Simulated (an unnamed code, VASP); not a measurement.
# One calculation of Co, two programs

Contents of INCAR:

```
SYSTEM = Co
PREC = Accurate ; ENCUT = 600
EDIFF = 1E-6 ; ISMEAR = -1
SIGMA = 0.05 ; LREAL = .FALSE.
LASPH = .TRUE. ; NELM = 200
ALGO = Normal ; ISIF = 2
LWAVE = .FALSE. ; LCHARG = .FALSE.
ISPIN = 2 ; MAGMOM = 2 2
LORBIT = 11 ; LMAXMIX = 4
GGA = PS ; NBANDS = 20
GGA_COMPAT = .FALSE.
```

KPOINTS

```
regular mesh
0
G
  12 12 7
  0 0 0
```

Contents of POSCAR:

```
Co
1.0
    2.4873648738     -0.0248736487      0.0000000000
   -1.2652236486      2.1665579936      0.0000000000
    0.0000000000      0.0000000000      4.0632895034
Co
2
Direct
    0.3333333333      0.6666666667      0.7401390000
    0.6666666667      0.3333333333      0.2598610000
```

input.yaml

```yaml
crystal:
  lattice:
    - [2.4873648738, -0.0248736487, 0.0]
    - [-1.2652236486, 2.1665579936, 0.0]
    - [0.0, 0.0, 4.0632895034]
  atoms:
    - { symbol: Co, position: [0.3333333333, 0.6666666667, 0.740139], spin: 2.0 }
    - { symbol: Co, position: [0.6666666667, 0.3333333333, 0.259861], spin: 2.0 }
kpoints:
  mp_grid: { grid: [12, 12, 7] }
scf:
  occupations: { method: fermi_dirac, width: 0.05 }
hamiltonian:
  xc: pbesol
  pseudopotentials: { kind: all_electron, lapw: { basis_error: 0.001 } }
magnetization:
  spin_polarized: true
output:
  forces: true
  stress: true
  eigenvalues: true
```

Change from the starting cell: strain_shear_xy = -0.02.

Alike in both runs: task single point; functional PBEsol; k mesh 12 × 12 × 7; occupations fermi-dirac, width 0.05 eV; collinear spin.

|  | VASP | unnamed code |
| --- | --- | --- |
| version | VASP 6.6.1 | unnamed code |
| potentials or method | VASP PAW PBE potentials, release 64 (Co), cutoff 600 eV | all-electron LAPW, scalar-relativistic |

|  | VASP | unnamed code | unnamed code less VASP |
| --- | --- | --- | --- |
| gap on the k mesh at the Fermi level (eV) | none | none | - |
| pressure (GPa) | -10.0 | -9.3 | +0.70 |
| traceless stress, the component that is largest in VASP (GPa) | 2.13 | 2.18 | +0.047 |
| rms of the force components (eV/Å) | 0.249 | 0.255 | +0.0059 |
| net moment per atom (μB) | 1.62 | 1.63 | +0.008 |
| size of the moment on the site where the two differ most (μB) | 1.64 | 1.69 | +0.051 |

VASP's potentials were made for PBE, not for PBEsol. Site moments also hang on the region over which each program counts them. Atom by atom the forces differ by 0.006 eV/Å (rms over components). A gap of «none» marks a metal or a gap that the smearing closes. The unnamed code ran all-electron here, and VASP with PAW potentials.

Run times:

|  | VASP | unnamed code |
| --- | --- | --- |
| wall time | not given | 96 s |
| run on | 1 core | 2 threads |
| processor | Intel Xeon 8259CL | Arm Neoverse V2 |
| launch command | `mpirun -np 1 vasp_std > vasp.out` | `dft run input.yaml --threads 2 --pin off --max-ram 6144MiB --backend cpu --events-out ev --progress --plain --runs-dir out` |

Each run was timed once on a host shared with other jobs, which can slow it. A run may also have computed things that aren't shown. The unnamed code was a development build. These times show the scale of the cost.
